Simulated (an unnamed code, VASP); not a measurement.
**Two plane-wave programs on Ta2N**

The input INCAR:

```
ALGO = Normal
EDIFF = 1E-6
ENCUT = 520
GGA = CA
ISIF = 2
ISMEAR = 0
LASPH = True
LCHARG = False
LREAL = False
LWAVE = False
NBANDS = 50
NELM = 100
PREC = Accurate
SIGMA = 0.15
```

The input KPOINTS:

```
k-points
0
Gamma
  9 9 8
```

POSCAR

```
Ta2N
1.0
    5.0963826899      0.0000000000      0.0000000000
   -2.5481913449      4.4135968768      0.0000000000
    0.0000000000      0.0000000000      5.1407212193
Ta N
6 3
Direct
    0.6788818548      0.6788818548      0.7526041962
    0.0000000000      0.3211181452      0.7526041962
    0.3211181452      0.0000000000      0.7526041962
    0.3211181452      0.3211181452      0.2473958038
    0.0000000000      0.6788818548      0.2473958038
    0.6788818548      0.0000000000      0.2473958038
    0.6666666667      0.3333333333      0.5000000000
    0.3333333333      0.6666666667      0.5000000000
    0.0000000000      0.0000000000      0.0000000000
```

Input for the unnamed code:

```yaml
crystal:
  lattice:
    - [5.0963826899, 0.0, 0.0]
    - [-2.5481913449, 4.4135968768, 0.0]
    - [0.0, 0.0, 5.1407212193]
  atoms:
    - { symbol: Ta, position: [0.6788818548, 0.6788818548, 0.7526041962] }
    - { symbol: Ta, position: [0.0, 0.3211181452, 0.7526041962] }
    - { symbol: Ta, position: [0.3211181452, 0.0, 0.7526041962] }
    - { symbol: Ta, position: [0.3211181452, 0.3211181452, 0.2473958038] }
    - { symbol: Ta, position: [0.0, 0.6788818548, 0.2473958038] }
    - { symbol: Ta, position: [0.6788818548, 0.0, 0.2473958038] }
    - { symbol: "N", position: [0.6666666667, 0.3333333333, 0.5] }
    - { symbol: "N", position: [0.3333333333, 0.6666666667, 0.5] }
    - { symbol: "N", position: [0.0, 0.0, 0.0] }
basis:
  ecutwfc: 520.0
kpoints:
  mp_grid: { grid: [9, 9, 8] }
hamiltonian:
  xc: lda
  pseudopotentials: { kind: paw, paw: { folder: soft_1 } }
scf:
  occupations: { method: gaussian, width: 0.15 }
output:
  forces: true
  stress: true
  eigenvalues: true
```

Alike in both runs: task single point; functional LDA; k mesh 9 × 9 × 8; occupations gaussian, width 0.15 eV; no spin polarisation.

```csv
,VASP,unnamed code
version,VASP 6.6.1,unnamed code
potentials or method,"VASP PAW LDA potentials, release 64 (Ta_pv, N), cutoff 520 eV","scalar-relativistic, plane waves, PAW"
valence electrons in the cell,81,93
```

VASP gave:

- gap on the k mesh at the Fermi level (eV): none
- pressure (GPa): 3.6
- traceless stress, the component that is largest in VASP (GPa): -14.20
- rms of the force components (eV/Å): 1.003

**Question.** What did the unnamed code give for the same quantities?

**Answer.** gap on the k mesh at the Fermi level (eV): none; pressure (GPa): 1.9; traceless stress, the component that is largest in VASP (GPa): -14.23; rms of the force components (eV/Å): 0.993.

LDA's correlation is that of Perdew and Zunger in VASP and of Perdew and Wang (1992) in the unnamed code. Atom by atom the forces differ by 0.011 eV/Å (rms over components). A gap of «none» marks a metal or a gap that the smearing closes. VASP's potentials hold 81 valence electrons a cell and the unnamed code's 93, so a difference there can come from the potentials and not from the codes.

Neither program's run includes spin-orbit coupling.

How long it took:

|  | unnamed code | VASP |
| --- | --- | --- |
| wall time | 8.7 s | not given |
| run on | 4 threads | 1 core |
| processor | AMD EPYC 7R43 (Zen 3) | virtual AMD Turin |
| launch command | `dft run input.yaml --threads 4 --pin off --max-ram 8192MiB --backend cpu --events-out ev --progress --plain --runs-dir out` | `mpirun -np 1 vasp_std > vasp.out` |

Each time is that of a single run on a shared host, so it is rough. A run may also have computed things that aren't shown. The unnamed code was a development build. These times show the scale of the cost.
